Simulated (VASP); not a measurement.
CrBr2: single point with LDA+U

CrBr2:

```
Cr Br
1.0
     0.00000    3.30753    3.30753
     3.30753    0.00000    3.30753
     3.30753    3.30753    0.00000
Cr Br
1 2
Direct
  0.00000 0.00000 0.00000
  0.25000 0.25000 0.25000
  0.75000 0.75000 0.75000
```

```json
{
 "Program": "VASP 6.6.1",
 "Task": "single point",
 "Functional": "LDA",
 "Potentials or basis": "VASP PAW LDA potentials, release 64 (Cr_pv, Br)",
 "Cutoff": "500 eV",
 "k mesh": "5 × 5 × 5",
 "Occupations": "gaussian, width 0.05 eV",
 "Spin": "collinear spin, ferromagnetic start",
 "Starting moments": "[4.37, 0.01, 0.01] μB",
 "Fixed moment": "4.4 μB",
 "Hubbard terms": "Cr d U = 5.0 eV, J = 0.9 eV",
 "Dipole correction": "no",
 "LDAUTYPE": "1",
 "Hund's J": "0.9",
 "Further INCAR settings": "ALGO = Normal; EDIFF = 1e-06; NBANDS = 24"
}
```

```
Pressure                                              : -0.8 GPa
Net moment                                            : 4.40 μB per cell
Site moments                                          : Cr +4.04; Br -0.01 μB
Valence electrons inside the program's atomic spheres : Cr 10.44; Br 4.85
```

Eigenvalues of the final occupation matrices:
```tsv
site	spin	trace	eigenvalues
site 1 d	1	4.12	0.77 0.77 0.77 0.90 0.90
site 1 d	2	0.11	0.01 0.01 0.03 0.03 0.03
```

It took 51 s on 1 thread of Intel Xeon 8481C (shared host), peak memory 0.19 GiB.

Caveat: the total moment is fixed, so each spin has its own Fermi level and the state may be an excited one. The state reached can hang on the start; a lower one may exist.
